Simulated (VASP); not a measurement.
Input of a VASP 6.6.1 run:

POSCAR

```
BeS
1.0
    0.0000000000      2.4250000000      2.4250000000
    2.4250000000      0.0000000000      2.4250000000
    2.4250000000      2.4250000000      0.0000000000
S Be
1 1
Direct
    0.7500000000      0.7500000000      0.7500000000
    0.0000000000      0.0000000000      0.0000000000
```

Contents of INCAR.step1:

```
  PREC = Accurate
  ENCUT = 520
  EDIFF = 1E-5
  ISMEAR = -1
  SIGMA = 0.05
  LREAL = F
  LASPH = T
  NELM = 80
  ALGO = Normal
  ISIF = 2
  LWAVE = T
  GGA = PE
  NBANDS = 11
```

File INCAR.step2:

```
  PREC = Accurate
  ENCUT = 520
  EDIFF = 1E-6
  ISMEAR = -1
  SIGMA = 0.05
  LREAL = F
  LASPH = T
  NELM = 80
  ALGO = Normal
  ISIF = 2
  LWAVE = F
  LCHARG = T
  METAGGA = R2SCAN
  LHFCALC = T
  AEXX = 0.5
  LMIXTAU = T
  PRECFOCK = Normal
  LELF = T
  LVHAR = T
  ISTART = 1
  NBANDS = 11
```

KPOINTS

```
regular mesh
0
Gamma
  5 5 5
```

Potentials or basis: VASP PAW PBE potentials, release 64 (S, Be).

Launch:

```sh
$ cat potpaw_PBE.64/S/POTCAR potpaw_PBE.64/Be/POTCAR > POTCAR
$ cp INCAR.step1 INCAR
$ mpirun -np 1 vasp_std > vasp.out
$ cp INCAR.step2 INCAR
$ mpirun -np 1 vasp_std > vasp.out
```

What does it give for the band gap on the k mesh?

6.92 eV (least direct gap 9.73 eV).

Estimate the pressure.

-0.7 GPa.

Caveat: the k points lie up to 0.45 Å⁻¹ apart; the PAW data sets were made with another functional, which shifts forces and pressure a little; an odd mesh through Γ misses points on the zone boundary, where band edges can lie.

Timing: the r2SCAN50 single point behind this (2 atoms in its input) took 2.5 min (wall time) on one MPI rank of AMD EPYC 7R13 (Zen 3). The host was shared with other jobs, which can slow a run.
